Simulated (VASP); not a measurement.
# Be (P6_3/mmc) in VASP: further runs

Runs on Be. Level: PBE. Tasks: single point.

Everything below comes from runs of VASP 6.6.1. Logs are shortened: lines on timing, memory, paths and dates and some standing lists are left out, and cuts for length are marked.

### Step 1. The cell of the first run

The structure is hexagonal, space group P6_3/mmc (No. 194). Conventional cell: a = 2.586 Å, b = 2.586 Å, c = 4.198 Å, α = 90.00°, β = 90.00°, γ = 120.00°. Within 3.4 Å of Be (site symmetry -6m2) lie 12 Be at 2.58 to 2.59 Å.

### Step 2. Single point, PBE (Mg replaced by Be, lengths x 0.809, strained)

INCAR reads:

```
  ALGO = Normal
  EDIFF = 1E-6
  ENCUT = 600
  GGA = PE
  GGA_COMPAT = F
  ISIF = 2
  ISMEAR = 0
  LASPH = T
  LCHARG = T
  LELF = T
  LREAL = F
  LVHAR = T
  LWAVE = F
  NBANDS = 9
  NELM = 120
  PREC = Accurate
  SIGMA = 0.1
```

KPOINTS reads:

```
k-points
0
Gamma
  9 9 4
```

POSCAR reads:

```
Be
1.0
    2.5858043034      0.0000000000      0.0000000000
   -1.2929021517      2.2393722160      0.0000000000
    0.0000000000      0.0000000000      4.1981158652
Be
2
Direct
    0.3333333333      0.6666666667      0.2500000000
    0.6666666667      0.3333333333      0.7500000000
```

Potentials or basis: VASP PAW PBE potentials, release 64 (Be).

Run with:

```sh
$ cat potpaw_PBE.64/Be/POTCAR > POTCAR
$ mpirun -np 1 vasp_std > vasp.out
```

OUTCAR:

```text
EDIFF = 1E-6
   ENCUT = 600
   GGA = PE
   ISIF = 2
   ISMEAR = 0
   LASPH = T
   LREAL = F
   NELM = 120
   PREC = Accurate

 ion  position               nearest neighbor table
   1  0.333  0.667  0.250-
   2  0.667  0.333  0.750-

  LATTYP: Found a hexagonal cell.
 ALAT       =     2.5858043034
 C/A-ratio  =     1.6235242008

  Lattice vectors:

 A1 = (   2.5858043034,   0.0000000000,   0.0000000000)
 A2 = (  -1.2929021517,   2.2393722160,   0.0000000000)
 A3 = (   0.0000000000,   0.0000000000,   4.1981158652)

Analysis of symmetry for initial positions (statically):
=====================================================================
 Subroutine PRICEL returns:
 Original cell was already a primitive cell.

 Routine SETGRP: Setting up the symmetry group for a
 hexagonal supercell.

 Subroutine GETGRP returns: Found 24 space group operations
 (whereof 12 operations were pure point group operations)
 out of a pool of 24 trial point group operations.

The static configuration has the point symmetry D_3d.
 The point group associated with its full space group is D_6h.

Analysis of symmetry for dynamics (positions and initial velocities):
=====================================================================
 Subroutine PRICEL returns:
 Original cell was already a primitive cell.

 Routine SETGRP: Setting up the symmetry group for a
 hexagonal supercell.

 Subroutine GETGRP returns: Found 24 space group operations
 (whereof 12 operations were pure point group operations)
 out of a pool of 24 trial point group operations.

The dynamic configuration has the point symmetry D_3d.
 The point group associated with its full space group is D_6h.

 Subroutine INISYM returns: Found 24 space group operations
 (whereof 12 operations are pure point group operations),
 and found     1 'primitive' translations

----------------------------------------------------------------------------------------

                                     Primitive cell

  volume of cell :      24.3095

  direct lattice vectors                    reciprocal lattice vectors
     2.585804303  0.000000000  0.000000000     0.386726868  0.223276861  0.000000000
    -1.292902152  2.239372216  0.000000000     0.000000000  0.446553723  0.000000000
     0.000000000  0.000000000  4.198115865     0.000000000  0.000000000  0.238202096

  length of vectors
     2.585804303  2.585804303  4.198115865     0.446553723  0.446553723  0.238202096

  position of ions in fractional coordinates (direct lattice)
     0.333333333  0.666666667  0.250000000
     0.666666667  0.333333333  0.750000000

  ion indices of the primitive-cell ions
   primitive index   ion index
                 1           1
                 2           2

----------------------------------------------------------------------------------------

 KPOINTS: k-points

Automatic generation of k-mesh.
 Grid dimensions read from file:
 generate k-points for:    9    9    4

 Generating k-lattice:

  Cartesian coordinates                     Fractional coordinates (reciprocal lattice)
     0.042969652  0.024808540  0.000000000     0.111111111  0.000000000  0.000000000
     0.000000000  0.049617080  0.000000000     0.000000000  0.111111111  0.000000000
     0.000000000  0.000000000  0.059550524     0.000000000  0.000000000  0.250000000

  Length of vectors
     0.049617080  0.049617080  0.059550524

  Shift w.r.t. Gamma in fractional coordinates (k-lattice)
     0.000000000  0.000000000  0.000000000

 Subroutine IBZKPT returns following result:
 ===========================================

 Found     36 irreducible k-points:

 Following reciprocal coordinates:
            Coordinates               Weight
  0.000000  0.000000  0.000000      1.000000
  0.111111  0.000000  0.000000      6.000000
  0.222222 -0.000000  0.000000      6.000000
  0.333333  0.000000  0.000000      6.000000
  0.444444 -0.000000  0.000000      6.000000
  0.111111  0.111111  0.000000      6.000000
[... 16 lines left out ...]
  0.333333  0.222222  0.250000     24.000000
  0.333333  0.333333  0.250000      4.000000
 [... further k-points ...]
   k-points           NKPTS =     36   k-points in BZ     NKDIM =     36   number of bands    NBANDS=      9
   number of dos      NEDOS =    301   number of ions     NIONS =      2
   total plane-waves  NPLWV =  20736
   dimension x,y,z NGX =    24 NGY =   24 NGZ =   36
   dimension x,y,z NGXF=    48 NGYF=   48 NGZF=   72
   ions per type =               2
   NGX,Y,Z   is equivalent  to a cutoff of  15.43, 15.43, 14.26 a.u.
   NGXF,Y,Z  is equivalent  to a cutoff of  30.86, 30.86, 28.51 a.u.
 SYSTEM =  unknown system
   PREC   = accura    normal or accurate (medium, high low for compatibility)
   ISTART =      0    job   : 0-new  1-cont  2-samecut
   ICHARG =      2    charge: 1-file 2-atom 10-const
   ISPIN  =      1    spin polarized calculation?
   LNONCOLLINEAR =      F non collinear calculations
   LSORBIT =      F    spin-orbit coupling
   LASPH  =      T    aspherical Exc in radial PAW
   ENCUT  =  600.0 eV  44.10 Ry    6.64 a.u.   5.16  5.16  8.38*2*pi/ulx,y,z
   NELM   =    120;   NELMIN=  2; NELMDL= -5     # of ELM steps
   EDIFF  = 0.1E-05   stopping-criterion for ELM
   LREAL  =      F    real-space projection
   EDIFFG = 0.1E-04   stopping-criterion for IOM
   NSW    =      0    number of steps for IOM
   IBRION =     -1    ionic relax: 0-MD 1-quasi-New 2-CG
   NFREE  =      0    steps in history (QN), initial steepest desc. (CG)
   ISIF   =      2    stress and relaxation
   ISYM   =      2    0-nonsym 1-usesym 2-fastsym
   POTIM  = 0.5000    time-step for ionic-motion
   TEBEG  =    0.0;   TEEND  =   0.0 temperature during run
   PSTRESS=    0.0 pullay stress
   NELECT =       4.0000    total number of electrons
   NUPDOWN=      -1.0000    fix difference up-down
   EMIN   =  10.00;   EMAX   =-10.00  energy-range for DOS
   EFERMI =   0.00;   METHOD = LEGACY
   ISMEAR =     0;   SIGMA  =   0.10  broadening in eV -4-tet -1-fermi 0-gaus
   EFERMI_NEDOS =   21; number of points for ismear=-14 and -15
   IALGO  =     38    algorithm
   IMIX   =      4    mixing-type and parameters
     AMIX     =   0.40;   BMIX     =  1.00
     AMIX_MAG =   1.60;   BMIX_MAG =  1.00
  volume/ion in A,a.u.               =      12.15        82.02
  Fermi-wavevector in a.u.,A,eV,Ry     =   0.897090  1.695254 10.949568  0.804771
  Thomas-Fermi vector in A             =   2.019630
   LORBIT       =      0    0 simple, 1 ext, 2 COOP (PROOUT), +10 PAW based schemes
   GGA     = PE    functional components
   LHFCALC =     F    Hartree Fock is set to
   AEXX    =    0.0000 exact exchange contribution
   IVDW    =     0    specifies the selected vdW correction
   LEPSILON=     F    determine dielectric tensor
   LRPA    =     F    only Hartree local field effects (RPA)
 non-spin polarized calculation
 Gauss-broadening in eV      SIGMA  =   0.10
  energy-cutoff  :      600.00
  volume of cell :       24.31
 maximum number of plane-waves:       825
 NGX is ok and might be reduce to    24

 number of electron       4.0000000 magnetization

 Free energy of the ion-electron system (eV)
  ---------------------------------------------------
  ext. energy  EPLUGINS =         0.00000000
  ---------------------------------------------------
  free energy    TOTEN  =        -6.57891966 eV

  energy without entropy =       -6.57595239  energy(sigma->0) =       -6.57743602

 E-fermi :   3.7801     XC(G=0):  -9.2769

 val. band max:        3.7274269226   @ k =   0.3333   0.1111   0.0000
 cond. band min:       3.8034351351   @ k =   0.3333   0.0000   0.0000
 fundamental gap:      0.0760082124
 Fermi energy:         3.7800763272

 k-point     1 :       0.0000    0.0000    0.0000
  band No.  band energies     occupation
      1      -5.1253      2.00000
      2       0.6847      2.00000
      3       3.4948      1.99995
      4      15.7223      0.00000
      5      15.7223      0.00000
      6      17.6412      0.00000
      7      17.6412      0.00000
      8      18.1329      0.00000
      9      25.1079      0.00000

 k-point     2 :       0.1111    0.0000    0.0000
  band No.  band energies     occupation
      1      -4.8253      2.00000
      2       1.0367      2.00000
      3       3.6811      1.83826
      4      13.8509      0.00000
      5      14.6302      0.00000
      6      17.2880      0.00000
      7      17.8113      0.00000
      8      17.8117      0.00000
      9      22.2606      0.00000

 k-point     3 :       0.2222   -0.0000    0.0000
  band No.  band energies     occupation
      1      -3.9263      2.00000
      2       2.0863      2.00000
      3       4.1753      0.00000
      4      10.3393      0.00000
      5      13.0350      0.00000
      6      15.8521      0.00000
      7      16.2368      0.00000
      8      17.2647      0.00000
      9      19.5193      0.00000

 k-point     4 :       0.3333    0.0000    0.0000
  band No.  band energies     occupation
      1      -2.4365      2.00000
      2       3.8034      0.74114
      3       4.2953      0.00000
      4       7.6044      0.00000
      5      11.8263      0.00000
      6      13.1014      0.00000
      7      13.3116      0.00000
      8      16.4736      0.00000
      9      18.3197      0.00000
[... 205 lines left out ...]
 k-point    22 :       0.2222    0.2222    0.2500
  band No.  band energies     occupation
      1      -1.1157      2.00000
      2       2.1717      2.00000
      3       7.1325      0.00000
      4       7.4417      0.00000
      5       9.0455      0.00000
      6      11.1814      0.00000
      7      12.5436      0.00000
      8      15.3337      0.00000
      9      19.5123      0.00000

 k-point    23 :       0.3333    0.2222    0.2500
  band No.  band energies     occupation
      1       0.9058      2.00000
      2       3.0619      2.00000
      3       5.0515      0.00000
      4       6.7094      0.00000
      5       8.0309      0.00000
      6      10.0833      0.00000
      7      12.8102      0.00000
      8      14.2698      0.00000
      9      17.9753      0.00000

 k-point    24 :       0.3333    0.3333    0.2500
  band No.  band energies     occupation
      1       3.0249      2.00000
      2       3.2585      2.00000
      3       3.2585      2.00000
      4       6.8324      0.00000
      5       8.1112      0.00000
      6       8.1112      0.00000
      7      13.7659      0.00000
      8      13.7659      0.00000
      9      16.6222      0.00000

 [... further k-points ...]

------------------------ aborting loop because EDIFF is reached ----------------------------------------

  FORCE on cell =-STRESS in cart. coord.  units (eV):
  Direction    XX          YY          ZZ          XY          YZ          ZX
  --------------------------------------------------------------------------------------
  -------------------------------------------------------------------------------------
  Total       -3.5545238     -3.5545238     -4.4140027      0.0000000     -0.0000000      0.0000000
  in kB     -234.2694454   -234.2694454   -290.9154698      0.0000000     -0.0000000      0.0000000
  external PRESSURE =    -253.1514536 kB  Pullay stress =       0.0000000 kB

 VOLUME and BASIS-vectors are now :
 -----------------------------------------------------------------------------
  energy-cutoff  :      600.00
  volume of cell :       24.31
      direct lattice vectors                 reciprocal lattice vectors
     2.585804303  0.000000000  0.000000000     0.386726868  0.223276861  0.000000000
    -1.292902152  2.239372216  0.000000000     0.000000000  0.446553723  0.000000000
     0.000000000  0.000000000  4.198115865     0.000000000  0.000000000  0.238202096

 POSITION                                       TOTAL-FORCE (eV/Angst)
 -----------------------------------------------------------------------------------
     -0.00000      1.49291      1.04953         0.000000     -0.000000      0.000000
      1.29290      0.74646      3.14859        -0.000000      0.000000      0.000000
 -----------------------------------------------------------------------------------
    total drift:                                0.000000      0.000000      0.000000

  FREE ENERGIE OF THE ION-ELECTRON SYSTEM (eV)
  ---------------------------------------------------
  free  energy   TOTEN  =        -6.5789196610 eV

  energy  without entropy=       -6.5759523859  energy(sigma->0) =       -6.57743602
```

It took 9.5 s on 1 thread of Intel Xeon Platinum 8259CL at 2.50GHz (Skylake/Cascade Lake), shared host; peak memory 0.14 GiB.

Results:

| Item | Value |
| --- | --- |
| Free energy | -6.5789 eV |
| Pressure | -25.3 GPa |
| Band gap on the k mesh | zero (bands 2 and 3 overlap by 1.67 eV) |

Stress tensor (GPa, compression positive):
```
-23.43   0.00   0.00
  0.00 -23.43   0.00
  0.00   0.00 -29.09
```

Caveat: the k points lie up to 0.37 Å⁻¹ apart, too coarse for converged energies and pressures of a metal; the cell differs from its parent crystal (Mg replaced by Be, lengths x 0.809, strained).

### Step 3. Single point, PBE (Mg replaced by Be, lengths x 0.809, strained)

INCAR reads:

```
PREC = Accurate
ENCUT = 600
EDIFF = 1E-6
ISMEAR = 0
SIGMA = 0.1
LREAL = False
LASPH = True
NELM = 120
ALGO = Normal
ISIF = 2
LWAVE = False
LCHARG = False
GGA = PE
NBANDS = 9
GGA_COMPAT = False
```

KPOINTS reads:

```
Automatic mesh
0
Gamma
  18 18 10
```

POSCAR is that of step 2.

Potentials or basis: VASP PAW PBE potentials, release 64 (Be).

Run with:

```sh
$ cat potpaw_PBE.64/Be/POTCAR > POTCAR
$ mpirun -np 1 vasp_std > vasp.out
```

It took 35 s on 1 thread of Intel Xeon Platinum 8259CL at 2.50GHz (Skylake/Cascade Lake), shared host; peak memory 0.18 GiB.

It converged, with:

```yaml
Free_energy: -6.5991 eV
Pressure: -25.4 GPa
Band_gap_on_the_k_mesh: zero (bands 2 and 3 overlap by 1.67 eV)
```

Stress tensor (GPa, compression positive):
```
-24.58   0.00   0.00
  0.00 -24.58   0.00
  0.00   0.00 -27.18
```

Levels at points of the mesh, in eV from the Fermi level:
```
           k point  band 1  band 2  band 3  band 4  band 5
(0.00, 0.00, 0.00)   -9.20   -3.39   -0.58   11.65   11.65
(0.50, 0.00, 0.00)   -3.64   -2.72    2.62    3.97    4.96
(0.00, 0.00, 0.50)   -7.48   -7.48    6.85    6.85   12.68
(0.50, 0.00, 0.50)   -2.59   -2.59    0.43    0.43    8.80
```

Caveat: the cell differs from its parent crystal (Mg replaced by Be, lengths x 0.809, strained); the cell stands under tension.

The gap in the log of VASP goes by the Fermi energy; the results here count the filled bands.